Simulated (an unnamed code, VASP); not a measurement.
One calculation of LuTa2, two programs

Contents of INCAR:

```
PREC = Accurate
ENCUT = 520
EDIFF = 1E-6
ISMEAR = 0
SIGMA = 0.1
LREAL = False
LASPH = True
NELM = 60
ALGO = Normal
ISIF = 2
LWAVE = False
LCHARG = False
GGA = PE
NBANDS = 30
```

Contents of KPOINTS:

```
Automatic mesh
0
Gamma
  6 6 6
```

File POSCAR:

```
LuTa2
1.0
    4.5282064400      0.0000000000      0.0000000000
   -2.2641032200      3.9215418100      0.0000000000
    0.0000000000      0.0000000000      3.5138471400
Lu Ta
1 2
Direct
    0.0000000000      0.0000000000      0.0000000000
    0.3333333300      0.6666666700      0.0000000000
    0.6666666700      0.3333333300      0.0000000000
```

Input for the unnamed code:

```yaml
crystal:
  lattice:
    - [4.52820644, 0.0, 0.0]
    - [-2.26410322, 3.92154181, 0.0]
    - [0.0, 0.0, 3.51384714]
  atoms:
    - { symbol: Lu, position: [0.0, 0.0, 0.0] }
    - { symbol: Ta, position: [0.33333333, 0.66666667, 0.0] }
    - { symbol: Ta, position: [0.66666667, 0.33333333, 0.0] }
basis:
  ecutwfc: 420
kpoints:
  mp_grid: { grid: [6, 6, 6] }
hamiltonian:
  xc: pbe
scf:
  occupations: { method: gaussian, width: 0.1 }
  lower_state_search: "off"
output:
  forces: true
  stress: true
  eigenvalues: true
```

Alike in both runs: task single point; functional PBE; k mesh 6 × 6 × 6; occupations gaussian, width 0.1 eV; no spin polarisation.

|  | VASP | unnamed code |
| --- | --- | --- |
| version | VASP 6.6.1 | unnamed code |
| potentials or method | VASP PAW PBE potentials, release 64 (Lu, Ta_pv) | scalar-relativistic, plane waves, PAW |
| plane-wave cutoff (eV) | 520 | 420 |
| valence electrons in the cell | 47 | 51 |

The unnamed code gave:

```
gap on the k mesh at the Fermi level (eV)                     : none
pressure (GPa)                                                : 24.4
traceless stress, the component that is largest in VASP (GPa) : -40.90
```

Problem. Estimate VASP's values.

Solution. gap on the k mesh at the Fermi level (eV): none; pressure (GPa): 25.3; traceless stress, the component that is largest in VASP (GPa): -41.60.

A gap of «none» marks a metal or a gap that the smearing closes. VASP's potentials hold 47 valence electrons a cell and the unnamed code's 51, so a difference there can come from the potentials and not from the codes.

Spin-orbit coupling is off throughout.

Cost of the runs:

- unnamed code: 3.6 s of wall time on 1 thread of an Arm Neoverse V2, started by `dft run input.yaml --threads 1 --pin off --max-ram 2560MiB --backend cpu --events-out ev --progress --plain --runs-dir out`.

Each time is that of a single run on a host shared with other jobs, which can slow it. A run may also have computed things that aren't shown. The unnamed code was a development build. These times show the scale of the cost.
